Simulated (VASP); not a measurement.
# Pd (Fm-3m) in VASP: relaxation of cell and atoms with PBEsol

Aim: the relaxation of cell and atoms of Pd with PBEsol.

All numbers are computed with VASP 6.6.1; they aren't measurements. Logs are shortened: lines on timing, memory, paths and dates and some standing lists are left out, and cuts for length are marked.

### Step 1. The cell of the first run

It takes space group Fm-3m (No. 225, cubic). The conventional cell has a = 3.906 Å, b = 3.906 Å, c = 3.906 Å, α = 90.00°, β = 90.00°, γ = 90.00°. Within 3.6 Å of Pd (site symmetry m-3m) lie 12 Pd at 2.76 Å.

### Step 2. Relaxation of cell and atoms, PBEsol

INCAR reads:

```
SYSTEM = Pd
PREC = Accurate
ENCUT = 500
EDIFF = 1E-7
ISMEAR = 0
SIGMA = 0.1
LREAL = .FALSE.
LASPH = .TRUE.
NELM = 120
ALGO = Normal
ISIF = 3
LWAVE = .FALSE.
LCHARG = .FALSE.
GGA = PS
IBRION = 2
NSW = 100
EDIFFG = -0.005
GGA_COMPAT = .FALSE.
NELMIN = 4
```

KPOINTS reads:

```
Automatic mesh
0
G
  18 18 18
  0 0 0
```

POSCAR reads:

```
Pd
1.0
    0.0000000000      1.9530630739      1.9530630739
    1.9530630739      0.0000000000      1.9530630739
    1.9530630739      1.9530630739      0.0000000000
Pd
1
Direct
    0.0000000000      0.0000000000      0.0000000000
```

Potentials or basis: VASP PAW PBE potentials, release 64 (Pd).

The run is started by

```sh
> cat potpaw_PBE.64/Pd/POTCAR > POTCAR
> mpirun -np 1 vasp_std > vasp.out
```

OUTCAR:

```text
SYSTEM = Pd
   PREC = Accurate
   ENCUT = 500
   EDIFF = 1E-7
   ISMEAR = 0
   LREAL = .FALSE.
   LASPH = .TRUE.
   NELM = 120
   ISIF = 3
   GGA = PS
   IBRION = 2
   NSW = 100
   EDIFFG = -0.005
   NELMIN = 4

 ion  position               nearest neighbor table
   1  0.000  0.000  0.000-

  LATTYP: Found a face centered cubic cell.
 ALAT       =     3.9061261478

  Lattice vectors:

 A1 = (   0.0000000000,   1.9530630739,   1.9530630739)
 A2 = (   1.9530630739,   0.0000000000,   1.9530630739)
 A3 = (   1.9530630739,   1.9530630739,   0.0000000000)

Analysis of symmetry for initial positions (statically):
=====================================================================
 Subroutine PRICEL returns:
 Original cell was already a primitive cell.

 Routine SETGRP: Setting up the symmetry group for a
 face centered cubic supercell.

 Subroutine GETGRP returns: Found 48 space group operations
 (whereof 48 operations were pure point group operations)
 out of a pool of 48 trial point group operations.

The static configuration has the point symmetry O_h .

Analysis of symmetry for dynamics (positions and initial velocities):
=====================================================================
 Subroutine PRICEL returns:
 Original cell was already a primitive cell.

 Routine SETGRP: Setting up the symmetry group for a
 face centered cubic supercell.

 Subroutine GETGRP returns: Found 48 space group operations
 (whereof 48 operations were pure point group operations)
 out of a pool of 48 trial point group operations.

The dynamic configuration has the point symmetry O_h .

 Subroutine INISYM returns: Found 48 space group operations
 (whereof 48 operations are pure point group operations),
 and found     1 'primitive' translations

----------------------------------------------------------------------------------------

                                     Primitive cell

  volume of cell :      14.8997

  direct lattice vectors                    reciprocal lattice vectors
     0.000000000  1.953063074  1.953063074    -0.256008117  0.256008117  0.256008117
     1.953063074  0.000000000  1.953063074     0.256008117 -0.256008117  0.256008117
     1.953063074  1.953063074  0.000000000     0.256008117  0.256008117 -0.256008117

  length of vectors
     2.762048287  2.762048287  2.762048287     0.443419066  0.443419066  0.443419066

  position of ions in fractional coordinates (direct lattice)
     0.000000000  0.000000000  0.000000000

  ion indices of the primitive-cell ions
   primitive index   ion index
                 1           1

----------------------------------------------------------------------------------------

 KPOINTS: Automatic mesh

Automatic generation of k-mesh.
 Grid dimensions read from file:
 generate k-points for:   18   18   18

 Generating k-lattice:

  Cartesian coordinates                     Fractional coordinates (reciprocal lattice)
    -0.014222673  0.014222673  0.014222673     0.055555556  0.000000000  0.000000000
     0.014222673 -0.014222673  0.014222673     0.000000000  0.055555556  0.000000000
     0.014222673  0.014222673 -0.014222673     0.000000000  0.000000000  0.055555556

  Length of vectors
     0.024634393  0.024634393  0.024634393

  Shift w.r.t. Gamma in fractional coordinates (k-lattice)
     0.000000000  0.000000000  0.000000000

 Subroutine IBZKPT returns following result:
 ===========================================

 Found    195 irreducible k-points:

 Following reciprocal coordinates:
            Coordinates               Weight
  0.000000  0.000000  0.000000      1.000000
  0.055556  0.000000  0.000000      8.000000
  0.111111  0.000000  0.000000      8.000000
  0.166667  0.000000  0.000000      8.000000
  0.222222  0.000000  0.000000      8.000000
  0.277778  0.000000  0.000000      8.000000
[... 16 lines left out ...]
 -0.277778  0.055556  0.000000     24.000000
 -0.222222  0.055556  0.000000     24.000000
 [... further k-points ...]
   k-points           NKPTS =    195   k-points in BZ     NKDIM =    195   number of bands    NBANDS=      9
   number of dos      NEDOS =    301   number of ions     NIONS =      1
   total plane-waves  NPLWV =   8000
   dimension x,y,z NGX =    20 NGY =   20 NGZ =   20
   dimension x,y,z NGXF=    40 NGYF=   40 NGZF=   40
   ions per type =               1
   NGX,Y,Z   is equivalent  to a cutoff of  12.04, 12.04, 12.04 a.u.
   NGXF,Y,Z  is equivalent  to a cutoff of  24.08, 24.08, 24.08 a.u.
 SYSTEM =  Pd
   PREC   = accura    normal or accurate (medium, high low for compatibility)
   ISTART =      0    job   : 0-new  1-cont  2-samecut
   ICHARG =      2    charge: 1-file 2-atom 10-const
   ISPIN  =      1    spin polarized calculation?
   LNONCOLLINEAR =      F non collinear calculations
   LSORBIT =      F    spin-orbit coupling
   LASPH  =      T    aspherical Exc in radial PAW
   ENCUT  =  500.0 eV  36.75 Ry    6.06 a.u.   5.04  5.04  5.04*2*pi/ulx,y,z
   NELM   =    120;   NELMIN=  4; NELMDL= -5     # of ELM steps
   EDIFF  = 0.1E-06   stopping-criterion for ELM
   LREAL  =      F    real-space projection
   EDIFFG = -.5E-02   stopping-criterion for IOM
   NSW    =    100    number of steps for IOM
   IBRION =      2    ionic relax: 0-MD 1-quasi-New 2-CG
   NFREE  =      1    steps in history (QN), initial steepest desc. (CG)
   ISIF   =      3    stress and relaxation
   ISYM   =      2    0-nonsym 1-usesym 2-fastsym
   POTIM  = 0.5000    time-step for ionic-motion
   TEBEG  =    0.0;   TEEND  =   0.0 temperature during run
   PSTRESS=    0.0 pullay stress
   NELECT =      10.0000    total number of electrons
   NUPDOWN=      -1.0000    fix difference up-down
   EMIN   =  10.00;   EMAX   =-10.00  energy-range for DOS
   EFERMI =   0.00;   METHOD = LEGACY
   ISMEAR =     0;   SIGMA  =   0.10  broadening in eV -4-tet -1-fermi 0-gaus
   EFERMI_NEDOS =   21; number of points for ismear=-14 and -15
   IALGO  =     38    algorithm
   IMIX   =      4    mixing-type and parameters
     AMIX     =   0.40;   BMIX     =  1.00
     AMIX_MAG =   1.60;   BMIX_MAG =  1.00
  volume/ion in A,a.u.               =      14.90       100.55
  Fermi-wavevector in a.u.,A,eV,Ry     =   1.433338  2.708616 27.952589  2.054457
  Thomas-Fermi vector in A             =   2.552867
   LORBIT       =      0    0 simple, 1 ext, 2 COOP (PROOUT), +10 PAW based schemes
   GGA     = PS    functional components
   LHFCALC =     F    Hartree Fock is set to
   AEXX    =    0.0000 exact exchange contribution
   IVDW    =     0    specifies the selected vdW correction
   LEPSILON=     F    determine dielectric tensor
   LRPA    =     F    only Hartree local field effects (RPA)
 conjugate gradient relaxation of ions
 non-spin polarized calculation
 Gauss-broadening in eV      SIGMA  =   0.10
  energy-cutoff  :      500.00
  volume of cell :       14.90
 maximum number of plane-waves:       388
   NGX =  9   NGY =  9   NGZ =  9

--------------------------------------- Ionic step        1  -------------------------------------------

 number of electron      10.0000000 magnetization

 number of electron       9.9999997 magnetization

 Free energy of the ion-electron system (eV)
  ---------------------------------------------------
  ext. energy  EPLUGINS =         0.00000000
  ---------------------------------------------------
  free energy    TOTEN  =        -5.96374353 eV

  energy without entropy =       -5.95184533  energy(sigma->0) =       -5.95779443

------------------------ aborting loop because EDIFF is reached ----------------------------------------

  FORCE on cell =-STRESS in cart. coord.  units (eV):
  Direction    XX          YY          ZZ          XY          YZ          ZX
  --------------------------------------------------------------------------------------
  -------------------------------------------------------------------------------------
  Total       -0.4515447     -0.4515447     -0.4515447      0.0000000      0.0000000     -0.0000000
  in kB      -48.5548453    -48.5548453    -48.5548453      0.0000000      0.0000000     -0.0000000
  external PRESSURE =     -48.5548453 kB  Pullay stress =       0.0000000 kB

 VOLUME and BASIS-vectors are now :
 -----------------------------------------------------------------------------
  energy-cutoff  :      500.00
  volume of cell :       14.90
      direct lattice vectors                 reciprocal lattice vectors
     0.000000000  1.953063074  1.953063074    -0.256008117  0.256008117  0.256008117
     1.953063074  0.000000000  1.953063074     0.256008117 -0.256008117  0.256008117
     1.953063074  1.953063074  0.000000000     0.256008117  0.256008117 -0.256008117

 POSITION                                       TOTAL-FORCE (eV/Angst)
 -----------------------------------------------------------------------------------
      0.00000      0.00000      0.00000         0.000000      0.000000      0.000000
 -----------------------------------------------------------------------------------
    total drift:                                0.000000     -0.000000     -0.000000

  FREE ENERGIE OF THE ION-ELECTRON SYSTEM (eV)
  ---------------------------------------------------
  free  energy   TOTEN  =        -5.9637435281 eV

  energy  without entropy=       -5.9518453270  energy(sigma->0) =       -5.95779443

--------------------------------------- Ionic step        2  -------------------------------------------

 number of electron      10.0000004 magnetization

 E-fermi :  10.6063     XC(G=0): -13.7309

 val. band max:       10.6045853953   @ k =  -0.3333   0.0556   0.0000
 cond. band min:      10.6064733480   @ k =  -0.4444   0.3889   0.1111
 fundamental gap:      0.0018879526
 Fermi energy:        10.6063059000

 k-point     1 :       0.0000    0.0000    0.0000
  band No.  band energies     occupation
      1       2.9121      2.00000
      2       7.4775      2.00000
      3       7.4775      2.00000
      4       7.4775      2.00000
      5       9.2665      2.00000
      6       9.2665      2.00000
      7      27.7343      0.00000
      8      32.8288      0.00000
      9      32.8288      0.00000

 k-point     2 :       0.0556    0.0000    0.0000
  band No.  band energies     occupation
      1       3.0304      2.00000
      2       7.4322      2.00000
      3       7.5203      2.00000
      4       7.5203      2.00000
      5       9.2447      2.00000
      6       9.2447      2.00000
      7      27.8753      0.00000
      8      32.0653      0.00000
      9      32.9767      0.00000
[... 286 lines left out ...]
 POSITION                                       TOTAL-FORCE (eV/Angst)
 -----------------------------------------------------------------------------------
      0.00000      0.00000      0.00000        -0.000000      0.000000      0.000000
 -----------------------------------------------------------------------------------
    total drift:                                0.000000      0.000000      0.000000

  FREE ENERGIE OF THE ION-ELECTRON SYSTEM (eV)
  ---------------------------------------------------
  free  energy   TOTEN  =        -5.9537126734 eV

  energy  without entropy=       -5.9429086768  energy(sigma->0) =       -5.94831068

--------------------------------------- Ionic step        3  -------------------------------------------

 number of electron      10.0000002 magnetization

 Free energy of the ion-electron system (eV)
  ---------------------------------------------------
  ext. energy  EPLUGINS =         0.00000000
  ---------------------------------------------------
  free energy    TOTEN  =        -5.96961081 eV

  energy without entropy =       -5.95813013  energy(sigma->0) =       -5.96387047

 E-fermi :   9.8828     XC(G=0): -13.4750

 val. band max:        9.8815978399   @ k =  -0.4444   0.3889   0.1111
 cond. band min:       9.8834815896   @ k =   0.5000   0.1111   0.0000
 fundamental gap:      0.0018837496
 Fermi energy:         9.8827863937

 k-point     1 :       0.0000    0.0000    0.0000
  band No.  band energies     occupation
      1       2.5204      2.00000
      2       6.9549      2.00000
      3       6.9549      2.00000
      4       6.9549      2.00000
      5       8.6290      2.00000
      6       8.6290      2.00000
      7      27.0124      0.00000
      8      31.8703      0.00000
      9      31.8703      0.00000

 k-point     2 :       0.0556    0.0000    0.0000
  band No.  band energies     occupation
      1       2.6344      2.00000
      2       6.9129      2.00000
      3       6.9952      2.00000
      4       6.9952      2.00000
      5       8.6091      2.00000
      6       8.6091      2.00000
      7      27.1389      0.00000
      8      31.1081      0.00000
      9      32.0048      0.00000
[... 286 lines left out ...]
 POSITION                                       TOTAL-FORCE (eV/Angst)
 -----------------------------------------------------------------------------------
      0.00000      0.00000      0.00000        -0.000000      0.000000     -0.000000
 -----------------------------------------------------------------------------------
    total drift:                                0.000000      0.000000      0.000000

  FREE ENERGIE OF THE ION-ELECTRON SYSTEM (eV)
  ---------------------------------------------------
  free  energy   TOTEN  =        -5.9696108133 eV

  energy  without entropy=       -5.9581301306  energy(sigma->0) =       -5.96387047

 reached required accuracy - stopping structural energy minimisation
```

Run time: 94 s. Hardware: 1 thread of Intel Xeon 8481C, shared host; peak memory 0.15 GiB.

Results:

```yaml
Free_energy: -5.9696 eV
Relaxed_volume: 14.53 Å³/atom
Relaxed_cell: a = 2.739 Å, b = 2.739 Å, c = 2.739 Å, α = 60.00°, β = 60.00°, γ = 60.00°
Space_group_after_relaxing_to_0.1_Å: Fm-3m (No. 225)
Energy_gained_by_relaxing: 5.9 meV/atom
Ionic_steps: 3
Pressure_after_relaxing: -0.1 GPa
Band_gap_on_the_k_mesh: zero (bands 5 and 6 overlap by 1.63 eV)
```

Step by step:
```tsv
step	energy change (eV)	largest force (eV/Å)	pressure (GPa)	volume (Å³)
1	0.0000	0.0000	-4.86	14.90
2	0.0100	0.0000	9.24	13.95
3	-0.0059	0.0000	-0.05	14.53
```

Final structure:
```
Pd
1.0
     0.00000    1.93666    1.93666
     1.93666    0.00000    1.93666
     1.93666    1.93666    0.00000
Pd
1
Direct
  0.00000 0.00000 0.00000
```

Caveat: the PAW data sets were made with another functional, which shifts forces and pressure a little.
